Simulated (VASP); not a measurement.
# ZnS (F-43m) in VASP: single point with PBE

Aim: the single point of ZnS with PBE.

Everything below comes from runs of VASP 6.6.1. Logs are shortened: lines on timing, memory, paths and dates and some standing lists are left out, and cuts for length are marked.

### Step 1. The cell of the first run

The structure is cubic, space group F-43m (No. 216). Conventional cell: a = 5.443 Å, b = 5.443 Å, c = 5.443 Å, α = 90.00°, β = 90.00°, γ = 90.00°. Zn (site symmetry -43m) has 4 S at 2.36 Å within 3.1 Å. Within 3.1 Å of S (site symmetry -43m) lie 4 Zn at 2.36 Å.

### Step 2. Single point, PBE

Input file INCAR:

```
  PREC = Accurate
  ENCUT = 500
  EDIFF = 1E-6
  ISMEAR = 0
  SIGMA = 0.02
  LREAL = F
  LASPH = T
  NELM = 120
  ALGO = Normal
  ISIF = 2
  LWAVE = F
  LCHARG = F
  GGA = PE
  NBANDS = 16
  GGA_COMPAT = F
```

Input file KPOINTS:

```
regular mesh
0
Gamma
  10 10 10
```

Input file POSCAR:

```
ZnS
1.0
    0.0000000000      2.7216778066      2.7216778066
    2.7216778066      0.0000000000      2.7216778066
    2.7216778066      2.7216778066      0.0000000000
Zn S
1 1
Direct
    0.0000000000      0.0000000000      0.0000000000
    0.2500000000      0.2500000000      0.2500000000
```

Potentials or basis: VASP PAW PBE potentials, release 64 (Zn, S).

On the command line:

```
> cat potpaw_PBE.64/Zn/POTCAR potpaw_PBE.64/S/POTCAR > POTCAR
> mpirun -np 1 vasp_std > vasp.out
```

OUTCAR:

```text
PREC = Accurate
   ENCUT = 500
   EDIFF = 1E-6
   ISMEAR = 0
   LREAL = F
   LASPH = T
   NELM = 120
   ISIF = 2
   GGA = PE

 ion  position               nearest neighbor table
   1  0.000  0.000  0.000-   2 2.36   2 2.36   2 2.36   2 2.36
   2  0.250  0.250  0.250-   1 2.36   1 2.36   1 2.36   1 2.36

  LATTYP: Found a face centered cubic cell.
 ALAT       =     5.4433556132

  Lattice vectors:

 A1 = (   0.0000000000,   2.7216778066,   2.7216778066)
 A2 = (   2.7216778066,   0.0000000000,   2.7216778066)
 A3 = (   2.7216778066,   2.7216778066,   0.0000000000)

Analysis of symmetry for initial positions (statically):
=====================================================================
 Subroutine PRICEL returns:
 Original cell was already a primitive cell.

 Routine SETGRP: Setting up the symmetry group for a
 face centered cubic supercell.

 Subroutine GETGRP returns: Found 24 space group operations
 (whereof 24 operations were pure point group operations)
 out of a pool of 48 trial point group operations.

The static configuration has the point symmetry T_d .

Analysis of symmetry for dynamics (positions and initial velocities):
=====================================================================
 Subroutine PRICEL returns:
 Original cell was already a primitive cell.

 Routine SETGRP: Setting up the symmetry group for a
 face centered cubic supercell.

 Subroutine GETGRP returns: Found 24 space group operations
 (whereof 24 operations were pure point group operations)
 out of a pool of 48 trial point group operations.

The dynamic configuration has the point symmetry T_d .

 Subroutine INISYM returns: Found 24 space group operations
 (whereof 24 operations are pure point group operations),
 and found     1 'primitive' translations

----------------------------------------------------------------------------------------

                                     Primitive cell

  volume of cell :      40.3218

  direct lattice vectors                    reciprocal lattice vectors
     0.000000000  2.721677807  2.721677807    -0.183710209  0.183710209  0.183710209
     2.721677807  0.000000000  2.721677807     0.183710209 -0.183710209  0.183710209
     2.721677807  2.721677807  0.000000000     0.183710209  0.183710209 -0.183710209

  length of vectors
     3.849033667  3.849033667  3.849033667     0.318195417  0.318195417  0.318195417

  position of ions in fractional coordinates (direct lattice)
     0.000000000  0.000000000  0.000000000
     0.250000000  0.250000000  0.250000000

  ion indices of the primitive-cell ions
   primitive index   ion index
                 1           1
                 2           2

----------------------------------------------------------------------------------------

 KPOINTS: regular mesh

Automatic generation of k-mesh.
 Grid dimensions read from file:
 generate k-points for:   10   10   10

 Generating k-lattice:

  Cartesian coordinates                     Fractional coordinates (reciprocal lattice)
    -0.018371021  0.018371021  0.018371021     0.100000000  0.000000000  0.000000000
     0.018371021 -0.018371021  0.018371021     0.000000000  0.100000000  0.000000000
     0.018371021  0.018371021 -0.018371021     0.000000000  0.000000000  0.100000000

  Length of vectors
     0.031819542  0.031819542  0.031819542

  Shift w.r.t. Gamma in fractional coordinates (k-lattice)
     0.000000000  0.000000000  0.000000000

 Subroutine IBZKPT returns following result:
 ===========================================

 Found     47 irreducible k-points:

 Following reciprocal coordinates:
            Coordinates               Weight
  0.000000  0.000000  0.000000      1.000000
  0.100000  0.000000  0.000000      8.000000
  0.200000  0.000000  0.000000      8.000000
  0.300000  0.000000  0.000000      8.000000
  0.400000  0.000000  0.000000      8.000000
  0.500000  0.000000  0.000000      4.000000
[... 16 lines left out ...]
  0.300000  0.300000  0.000000      6.000000
  0.400000  0.300000  0.000000     24.000000
 [... further k-points ...]
   k-points           NKPTS =     47   k-points in BZ     NKDIM =     47   number of bands    NBANDS=     16
   number of dos      NEDOS =    301   number of ions     NIONS =      2
   total plane-waves  NPLWV =  21952
   dimension x,y,z NGX =    28 NGY =   28 NGZ =   28
   dimension x,y,z NGXF=    56 NGYF=   56 NGZF=   56
   ions per type =               1   1
   NGX,Y,Z   is equivalent  to a cutoff of  12.09, 12.09, 12.09 a.u.
   NGXF,Y,Z  is equivalent  to a cutoff of  24.19, 24.19, 24.19 a.u.
 SYSTEM =  unknown system
   PREC   = accura    normal or accurate (medium, high low for compatibility)
   ISTART =      0    job   : 0-new  1-cont  2-samecut
   ICHARG =      2    charge: 1-file 2-atom 10-const
   ISPIN  =      1    spin polarized calculation?
   LNONCOLLINEAR =      F non collinear calculations
   LSORBIT =      F    spin-orbit coupling
   LASPH  =      T    aspherical Exc in radial PAW
   ENCUT  =  500.0 eV  36.75 Ry    6.06 a.u.   7.02  7.02  7.02*2*pi/ulx,y,z
   NELM   =    120;   NELMIN=  2; NELMDL= -5     # of ELM steps
   EDIFF  = 0.1E-05   stopping-criterion for ELM
   LREAL  =      F    real-space projection
   EDIFFG = 0.1E-04   stopping-criterion for IOM
   NSW    =      0    number of steps for IOM
   IBRION =     -1    ionic relax: 0-MD 1-quasi-New 2-CG
   NFREE  =      0    steps in history (QN), initial steepest desc. (CG)
   ISIF   =      2    stress and relaxation
   ISYM   =      2    0-nonsym 1-usesym 2-fastsym
   POTIM  = 0.5000    time-step for ionic-motion
   TEBEG  =    0.0;   TEEND  =   0.0 temperature during run
   PSTRESS=    0.0 pullay stress
   NELECT =      18.0000    total number of electrons
   NUPDOWN=      -1.0000    fix difference up-down
   EMIN   =  10.00;   EMAX   =-10.00  energy-range for DOS
   EFERMI =   0.00;   METHOD = LEGACY
   ISMEAR =     0;   SIGMA  =   0.02  broadening in eV -4-tet -1-fermi 0-gaus
   EFERMI_NEDOS =   21; number of points for ismear=-14 and -15
   IALGO  =     38    algorithm
   IMIX   =      4    mixing-type and parameters
     AMIX     =   0.40;   BMIX     =  1.00
     AMIX_MAG =   1.60;   BMIX_MAG =  1.00
  volume/ion in A,a.u.               =      20.16       136.05
  Fermi-wavevector in a.u.,A,eV,Ry     =   1.251178  2.364383 21.299177  1.565445
  Thomas-Fermi vector in A             =   2.385137
   LORBIT       =      0    0 simple, 1 ext, 2 COOP (PROOUT), +10 PAW based schemes
   GGA     = PE    functional components
   LHFCALC =     F    Hartree Fock is set to
   AEXX    =    0.0000 exact exchange contribution
   IVDW    =     0    specifies the selected vdW correction
   LEPSILON=     F    determine dielectric tensor
   LRPA    =     F    only Hartree local field effects (RPA)
 non-spin polarized calculation
 Gauss-broadening in eV      SIGMA  =   0.02
  energy-cutoff  :      500.00
  volume of cell :       40.32
 maximum number of plane-waves:      1034
   NGX = 13   NGY = 13   NGZ = 13

 number of electron      17.9999988 magnetization

 Free energy of the ion-electron system (eV)
  ---------------------------------------------------
  ext. energy  EPLUGINS =         0.00000000
  ---------------------------------------------------
  free energy    TOTEN  =        -6.85234712 eV

  energy without entropy =       -6.85234712  energy(sigma->0) =       -6.85234712

 E-fermi :   2.0487     XC(G=0):  -9.5283

 val. band max:        1.9065883610   @ k =   0.0000   0.0000   0.0000
 cond. band min:       3.9254804915   @ k =   0.0000   0.0000   0.0000
 fundamental gap:      2.0188921305
 Fermi energy:         2.0486784483

 k-point     1 :       0.0000    0.0000    0.0000
  band No.  band energies     occupation
      1     -11.0845      2.00000
      2      -4.3488      2.00000
      3      -4.3488      2.00000
      4      -4.3488      2.00000
      5      -3.8762      2.00000
      6      -3.8762      2.00000
[... 8 lines left out ...]
     15      13.6435      0.00000
     16      13.6549      0.00000

 k-point     2 :       0.1000    0.0000    0.0000
  band No.  band energies     occupation
      1     -11.0118      2.00000
      2      -4.3477      2.00000
      3      -4.3357      2.00000
      4      -4.3357      2.00000
      5      -3.8774      2.00000
      6      -3.8774      2.00000
[... 8 lines left out ...]
     15      13.2087      0.00000
     16      14.2416      0.00000

 k-point     3 :       0.2000    0.0000    0.0000
  band No.  band energies     occupation
      1     -10.8115      2.00000
      2      -4.3270      2.00000
      3      -4.3031      2.00000
      4      -4.3031      2.00000
      5      -3.8773      2.00000
      6      -3.8773      2.00000
[... 8 lines left out ...]
     15      12.7964      0.00000
     16      14.3608      0.00000

 k-point     4 :       0.3000    0.0000    0.0000
  band No.  band energies     occupation
      1     -10.5402      2.00000
      2      -4.2683      2.00000
      3      -4.2683      2.00000
      4      -4.2361      2.00000
      5      -3.8695      2.00000
      6      -3.8695      2.00000
[... 8 lines left out ...]
     15      13.1525      0.00000
     16      13.8064      0.00000
[... 324 lines left out ...]
 k-point    22 :      -0.2000    0.2000    0.0000
  band No.  band energies     occupation
      1     -10.4483      2.00000
      2      -4.2489      2.00000
      3      -4.2454      2.00000
      4      -4.2217      2.00000
      5      -3.8962      2.00000
      6      -3.8403      2.00000
[... 8 lines left out ...]
     15      14.7001      0.00000
     16      16.3770      0.00000

 k-point    23 :       0.3000    0.3000    0.0000
  band No.  band energies     occupation
      1     -10.3579      2.00000
      2      -4.3849      2.00000
      3      -4.1576      2.00000
      4      -4.1576      2.00000
      5      -3.9033      2.00000
      6      -3.8297      2.00000
[... 8 lines left out ...]
     15      14.7088      0.00000
     16      18.3979      0.00000

 k-point    24 :       0.4000    0.3000    0.0000
  band No.  band energies     occupation
      1     -10.1656      2.00000
      2      -4.3498      2.00000
      3      -4.1150      2.00000
      4      -4.1054      2.00000
      5      -3.8496      2.00000
      6      -3.8225      2.00000
[... 8 lines left out ...]
     15      15.2362      0.00000
     16      17.6094      0.00000

 [... further k-points ...]

------------------------ aborting loop because EDIFF is reached ----------------------------------------

  FORCE on cell =-STRESS in cart. coord.  units (eV):
  Direction    XX          YY          ZZ          XY          YZ          ZX
  --------------------------------------------------------------------------------------
  -------------------------------------------------------------------------------------
  Total        0.0376814      0.0376814      0.0376814      0.0000000     -0.0000000      0.0000000
  in kB        1.4972620      1.4972620      1.4972620      0.0000000     -0.0000000      0.0000000
  external PRESSURE =       1.4972620 kB  Pullay stress =       0.0000000 kB

 VOLUME and BASIS-vectors are now :
 -----------------------------------------------------------------------------
  energy-cutoff  :      500.00
  volume of cell :       40.32
      direct lattice vectors                 reciprocal lattice vectors
     0.000000000  2.721677807  2.721677807    -0.183710209  0.183710209  0.183710209
     2.721677807  0.000000000  2.721677807     0.183710209 -0.183710209  0.183710209
     2.721677807  2.721677807  0.000000000     0.183710209  0.183710209 -0.183710209

 POSITION                                       TOTAL-FORCE (eV/Angst)
 -----------------------------------------------------------------------------------
      0.00000      0.00000      0.00000        -0.000000     -0.000000     -0.000000
      1.36084      1.36084      1.36084         0.000000      0.000000      0.000000
 -----------------------------------------------------------------------------------
    total drift:                                0.000000      0.000000      0.000000

  FREE ENERGIE OF THE ION-ELECTRON SYSTEM (eV)
  ---------------------------------------------------
  free  energy   TOTEN  =        -6.8523471157 eV

  energy  without entropy=       -6.8523471157  energy(sigma->0) =       -6.85234712
```

It took 14 s on 1 thread of Intel Xeon 8481C, shared host; peak memory 0.17 GiB.

Results:

```yaml
Free_energy: -6.8523 eV
Pressure: 0.1 GPa
Band_gap_on_the_k_mesh: 2.02 eV
```
